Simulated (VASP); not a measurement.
# RbAg4 (Im-3m) in VASP: single point with PBE

Aim: the single point of RbAg4 with PBE.

Program: VASP 6.6.1. These are calculated values, not measurements. Logs are shortened: lines on timing, memory, paths and dates and some standing lists are left out, and cuts for length are marked.

### Step 1. The cell of the first run

It takes space group Im-3m (No. 229, cubic). The conventional cell has a = 6.998 Å, b = 6.998 Å, c = 6.998 Å, α = 90.00°, β = 90.00°, γ = 90.00°. Rb (site symmetry m-3m) has 8 Ag at 3.03 Å within 4.0 Å. Within 4.0 Å of Ag (site symmetry -3m) lie 2 Rb at 3.03 Å and 6 Ag at 3.50 Å.

The cell was generated, and may not be a known phase.

### Step 2. Single point, PBE

Contents of INCAR:

```
ALGO = Normal ; EDIFF = 1E-6
ENCUT = 500 ; GGA = PE
GGA_COMPAT = F ; ISIF = 2
ISMEAR = 0 ; LASPH = T
LCHARG = F ; LREAL = F
LWAVE = F ; NBANDS = 34
NELM = 120 ; PREC = Accurate
SIGMA = 0.2
```

Contents of KPOINTS:

```
k-points
0
Gamma
  4 4 4
```

Contents of POSCAR:

```
RbAg4
1.0
   -3.4988270551      3.4988270551      3.4988270551
    3.4988270551     -3.4988270551      3.4988270551
    3.4988270551      3.4988270551     -3.4988270551
Rb Ag
1 4
Direct
    0.0000000000      0.0000000000      0.0000000000
    0.5000000000      0.5000000000      0.5000000000
    0.0000000000      0.0000000000      0.5000000000
    0.0000000000      0.5000000000      0.0000000000
    0.5000000000      0.0000000000      0.0000000000
```

Potentials or basis: VASP PAW PBE potentials, release 64 (Rb_sv, Ag).

The run is started by

```bash
> cat potpaw_PBE.64/Rb_sv/POTCAR potpaw_PBE.64/Ag/POTCAR > POTCAR
> mpirun -np 1 vasp_std > vasp.out
```

OUTCAR:

```text
EDIFF = 1E-6
   ENCUT = 500
   GGA = PE
   ISIF = 2
   ISMEAR = 0
   LASPH = T
   LREAL = F
   NELM = 120
   PREC = Accurate

 ion  position               nearest neighbor table
   1  0.000  0.000  0.000-   2 3.03   3 3.03   4 3.03   5 3.03   3 3.03   4 3.03   5 3.03   2 3.03

   2  0.500  0.500  0.500-   1 3.03   1 3.03   4 3.50   5 3.50   5 3.50   4 3.50   3 3.50   3 3.50

   3  0.000  0.000  0.500-   1 3.03   1 3.03   4 3.50   5 3.50   2 3.50   4 3.50   5 3.50   2 3.50

   4  0.000  0.500  0.000-   1 3.03   1 3.03   3 3.50   5 3.50   2 3.50   3 3.50   2 3.50   5 3.50

   5  0.500  0.000  0.000-   1 3.03   1 3.03   3 3.50   4 3.50   2 3.50   2 3.50   3 3.50   4 3.50

  LATTYP: Found a body centered cubic cell.
 ALAT       =     6.9976541102

  Lattice vectors:

 A1 = (  -3.4988270551,   3.4988270551,   3.4988270551)
 A2 = (   3.4988270551,  -3.4988270551,   3.4988270551)
 A3 = (   3.4988270551,   3.4988270551,  -3.4988270551)

Analysis of symmetry for initial positions (statically):
=====================================================================
 Subroutine PRICEL returns:
 Original cell was already a primitive cell.

 Routine SETGRP: Setting up the symmetry group for a
 body centered cubic supercell.

 Subroutine GETGRP returns: Found 48 space group operations
 (whereof 48 operations were pure point group operations)
 out of a pool of 48 trial point group operations.

The static configuration has the point symmetry O_h .

Analysis of symmetry for dynamics (positions and initial velocities):
=====================================================================
 Subroutine PRICEL returns:
 Original cell was already a primitive cell.

 Routine SETGRP: Setting up the symmetry group for a
 body centered cubic supercell.

 Subroutine GETGRP returns: Found 48 space group operations
 (whereof 48 operations were pure point group operations)
 out of a pool of 48 trial point group operations.

The dynamic configuration has the point symmetry O_h .

 Subroutine INISYM returns: Found 48 space group operations
 (whereof 48 operations are pure point group operations),
 and found     1 'primitive' translations

----------------------------------------------------------------------------------------

                                     Primitive cell

  volume of cell :     171.3276

  direct lattice vectors                    reciprocal lattice vectors
    -3.498827055  3.498827055  3.498827055     0.000000000  0.142905034  0.142905034
     3.498827055 -3.498827055  3.498827055     0.142905034  0.000000000  0.142905034
     3.498827055  3.498827055 -3.498827055     0.142905034  0.142905034  0.000000000

  length of vectors
     6.060146226  6.060146226  6.060146226     0.202098238  0.202098238  0.202098238

  position of ions in fractional coordinates (direct lattice)
     0.000000000  0.000000000  0.000000000
     0.500000000  0.500000000  0.500000000
     0.000000000  0.000000000  0.500000000
     0.000000000  0.500000000  0.000000000
     0.500000000  0.000000000  0.000000000

  ion indices of the primitive-cell ions
   primitive index   ion index
                 1           1
                 2           2
                 3           3
                 4           4
                 5           5

----------------------------------------------------------------------------------------

 KPOINTS: k-points

Automatic generation of k-mesh.
 Grid dimensions read from file:
 generate k-points for:    4    4    4

 Generating k-lattice:

  Cartesian coordinates                     Fractional coordinates (reciprocal lattice)
     0.000000000  0.035726259  0.035726259     0.250000000  0.000000000  0.000000000
     0.035726259  0.000000000  0.035726259     0.000000000  0.250000000  0.000000000
     0.035726259  0.035726259  0.000000000     0.000000000  0.000000000  0.250000000

  Length of vectors
     0.050524559  0.050524559  0.050524559

  Shift w.r.t. Gamma in fractional coordinates (k-lattice)
     0.000000000  0.000000000  0.000000000

 Subroutine IBZKPT returns following result:
 ===========================================

 Found      8 irreducible k-points:

 Following reciprocal coordinates:
            Coordinates               Weight
  0.000000  0.000000  0.000000      1.000000
  0.250000  0.000000  0.000000     12.000000
  0.500000  0.000000  0.000000      6.000000
  0.250000  0.250000  0.000000     24.000000
  0.250000  0.250000  0.250000      2.000000
 -0.250000  0.250000  0.250000      6.000000
  0.500000  0.500000  0.250000     12.000000
  0.500000  0.500000  0.500000      1.000000
   k-points           NKPTS =      8   k-points in BZ     NKDIM =      8   number of bands    NBANDS=     34
   number of dos      NEDOS =    301   number of ions     NIONS =      5
   total plane-waves  NPLWV = 110592
   dimension x,y,z NGX =    48 NGY =   48 NGZ =   48
   dimension x,y,z NGXF=    96 NGYF=   96 NGZF=   96
   ions per type =               1   4
   NGX,Y,Z   is equivalent  to a cutoff of  13.17, 13.17, 13.17 a.u.
   NGXF,Y,Z  is equivalent  to a cutoff of  26.34, 26.34, 26.34 a.u.
 SYSTEM =  unknown system
   PREC   = accura    normal or accurate (medium, high low for compatibility)
   ISTART =      0    job   : 0-new  1-cont  2-samecut
   ICHARG =      2    charge: 1-file 2-atom 10-const
   ISPIN  =      1    spin polarized calculation?
   LNONCOLLINEAR =      F non collinear calculations
   LSORBIT =      F    spin-orbit coupling
   LASPH  =      T    aspherical Exc in radial PAW
   ENCUT  =  500.0 eV  36.75 Ry    6.06 a.u.  11.05 11.05 11.05*2*pi/ulx,y,z
   NELM   =    120;   NELMIN=  2; NELMDL= -5     # of ELM steps
   EDIFF  = 0.1E-05   stopping-criterion for ELM
   LREAL  =      F    real-space projection
   EDIFFG = 0.1E-04   stopping-criterion for IOM
   NSW    =      0    number of steps for IOM
   IBRION =     -1    ionic relax: 0-MD 1-quasi-New 2-CG
   NFREE  =      0    steps in history (QN), initial steepest desc. (CG)
   ISIF   =      2    stress and relaxation
   ISYM   =      2    0-nonsym 1-usesym 2-fastsym
   POTIM  = 0.5000    time-step for ionic-motion
   TEBEG  =    0.0;   TEEND  =   0.0 temperature during run
   PSTRESS=    0.0 pullay stress
   NELECT =      53.0000    total number of electrons
   NUPDOWN=      -1.0000    fix difference up-down
   EMIN   =  10.00;   EMAX   =-10.00  energy-range for DOS
   EFERMI =   0.00;   METHOD = LEGACY
   ISMEAR =     0;   SIGMA  =   0.20  broadening in eV -4-tet -1-fermi 0-gaus
   EFERMI_NEDOS =   21; number of points for ismear=-14 and -15
   IALGO  =     38    algorithm
   IMIX   =      4    mixing-type and parameters
     AMIX     =   0.40;   BMIX     =  1.00
     AMIX_MAG =   1.60;   BMIX_MAG =  1.00
  volume/ion in A,a.u.               =      34.27       231.24
  Fermi-wavevector in a.u.,A,eV,Ry     =   1.107196  2.092296 16.679136  1.225882
  Thomas-Fermi vector in A             =   2.243707
   LORBIT       =      0    0 simple, 1 ext, 2 COOP (PROOUT), +10 PAW based schemes
   GGA     = PE    functional components
   LHFCALC =     F    Hartree Fock is set to
   AEXX    =    0.0000 exact exchange contribution
   IVDW    =     0    specifies the selected vdW correction
   LEPSILON=     F    determine dielectric tensor
   LRPA    =     F    only Hartree local field effects (RPA)
 non-spin polarized calculation
 Gauss-broadening in eV      SIGMA  =   0.20
  energy-cutoff  :      500.00
  volume of cell :      171.33
 maximum number of plane-waves:      4388
 NGX is ok and might be reduce to    48

 number of electron      52.9999977 magnetization

 Free energy of the ion-electron system (eV)
  ---------------------------------------------------
  ext. energy  EPLUGINS =         0.00000000
  ---------------------------------------------------
  free energy    TOTEN  =        -6.73931127 eV

  energy without entropy =       -6.67716848  energy(sigma->0) =       -6.70823987

 E-fermi :   1.9264     XC(G=0):  -8.3557

 val. band max:        1.9040484754   @ k =   0.2500   0.0000   0.0000
 cond. band min:       1.9925165030   @ k =  -0.2500   0.2500   0.2500
 fundamental gap:      0.0884680276
 Fermi energy:         1.9263723246

 k-point     1 :       0.0000    0.0000    0.0000
  band No.  band energies     occupation
      1     -25.3263      2.00000
      2      -9.6234      2.00000
      3      -9.6234      2.00000
      4      -9.6234      2.00000
      5      -2.4477      2.00000
      6      -2.4477      2.00000
[... 26 lines left out ...]
     33       5.4443      0.00000
     34       5.4443      0.00000

 k-point     2 :       0.2500    0.0000    0.0000
  band No.  band energies     occupation
      1     -25.3244      2.00000
      2      -9.6914      2.00000
      3      -9.6584      2.00000
      4      -9.6278      2.00000
      5      -2.3765      2.00000
      6      -2.3136      2.00000
[... 26 lines left out ...]
     33       5.8753      0.00000
     34       6.3118      0.00000

 k-point     3 :       0.5000    0.0000    0.0000
  band No.  band energies     occupation
      1     -25.3226      2.00000
      2      -9.7569      2.00000
      3      -9.6926      2.00000
      4      -9.6322      2.00000
      5      -2.3191      2.00000
      6      -2.1906      2.00000
[... 26 lines left out ...]
     33       6.1767      0.00000
     34       7.2436      0.00000

 k-point     4 :       0.2500    0.2500    0.0000
  band No.  band energies     occupation
      1     -25.3226      2.00000
      2      -9.7384      2.00000
      3      -9.6942      2.00000
      4      -9.6502      2.00000
      5      -2.2478      2.00000
      6      -2.1783      2.00000
[... 26 lines left out ...]
     33       6.1700      0.00000
     34       7.3413      0.00000

 k-point     5 :       0.2500    0.2500    0.2500
  band No.  band energies     occupation
      1     -25.3226      2.00000
      2      -9.6949      2.00000
      3      -9.6949      2.00000
      4      -9.6949      2.00000
      5      -2.0027      2.00000
      6      -1.9977      2.00000
[... 26 lines left out ...]
     33       6.5054      0.00000
     34       7.6368      0.00000

 k-point     6 :      -0.2500    0.2500    0.2500
  band No.  band energies     occupation
      1     -25.3226      2.00000
      2      -9.6964      2.00000
      3      -9.6935      2.00000
      4      -9.6935      2.00000
      5      -2.3545      2.00000
      6      -2.1912      2.00000
[... 26 lines left out ...]
     33       6.0679      0.00000
     34       7.7160      0.00000

 k-point     7 :       0.5000    0.5000    0.2500
  band No.  band energies     occupation
      1     -25.3208      2.00000
      2      -9.7596      2.00000
      3      -9.7278      2.00000
      4      -9.6984      2.00000
      5      -2.2718      2.00000
      6      -2.2391      2.00000
[... 26 lines left out ...]
     33       5.5561      0.00000
     34       8.4349      0.00000

 k-point     8 :       0.5000    0.5000    0.5000
  band No.  band energies     occupation
      1     -25.3189      2.00000
      2      -9.7623      2.00000
      3      -9.7623      2.00000
      4      -9.7623      2.00000
      5      -2.2776      2.00000
      6      -2.2776      2.00000
[... 26 lines left out ...]
     33       5.0961      0.00000
     34       6.7061      0.00000

------------------------ aborting loop because EDIFF is reached ----------------------------------------

  FORCE on cell =-STRESS in cart. coord.  units (eV):
  Direction    XX          YY          ZZ          XY          YZ          ZX
  --------------------------------------------------------------------------------------
  -------------------------------------------------------------------------------------
  Total        0.2783404      0.2783404      0.2783404     -0.0000000     -0.0000000     -0.0000000
  in kB        2.6029112      2.6029112      2.6029112     -0.0000000     -0.0000000     -0.0000000
  external PRESSURE =       2.6029112 kB  Pullay stress =       0.0000000 kB

 VOLUME and BASIS-vectors are now :
 -----------------------------------------------------------------------------
  energy-cutoff  :      500.00
  volume of cell :      171.33
      direct lattice vectors                 reciprocal lattice vectors
    -3.498827055  3.498827055  3.498827055     0.000000000  0.142905034  0.142905034
     3.498827055 -3.498827055  3.498827055     0.142905034  0.000000000  0.142905034
     3.498827055  3.498827055 -3.498827055     0.142905034  0.142905034  0.000000000

 POSITION                                       TOTAL-FORCE (eV/Angst)
 -----------------------------------------------------------------------------------
      0.00000      0.00000      0.00000        -0.000000     -0.000000     -0.000000
      1.74941      1.74941      1.74941        -0.000000      0.000000     -0.000000
      1.74941      1.74941     -1.74941         0.000000      0.000000     -0.000000
      1.74941     -1.74941      1.74941         0.000000     -0.000000      0.000000
     -1.74941      1.74941      1.74941         0.000000      0.000000      0.000000
 -----------------------------------------------------------------------------------
    total drift:                                0.000000      0.000000     -0.000000

  FREE ENERGIE OF THE ION-ELECTRON SYSTEM (eV)
  ---------------------------------------------------
  free  energy   TOTEN  =        -6.7393112703 eV

  energy  without entropy=       -6.6771684795  energy(sigma->0) =       -6.70823987
```

Wall time 46 s (1 thread of Intel Xeon 8481C, shared host); peak memory 0.32 GiB.

Results:

```
Free energy            : -6.7393 eV
Pressure               : 0.3 GPa
Band gap on the k mesh : zero (an odd number of electrons rules out a gap without spin polarisation)
```

Levels at points of the mesh, in eV from the Fermi level:
```
           k point  band 23  band 24  band 25  band 26  band 27  band 28  band 29  band 30
(0.00, 0.00, 0.00)    -3.20    -3.20    -3.20     1.32     1.32     1.32     2.74     2.74
(0.50, 0.00, 0.00)    -3.45    -3.38    -2.03    -1.62     0.12     1.10     1.88     2.54
(0.50, 0.50, 0.50)    -3.17    -3.17    -0.26    -0.26    -0.26     0.21     0.21     0.86
```

The gap in the log of VASP goes by the Fermi energy; the results here count the filled bands.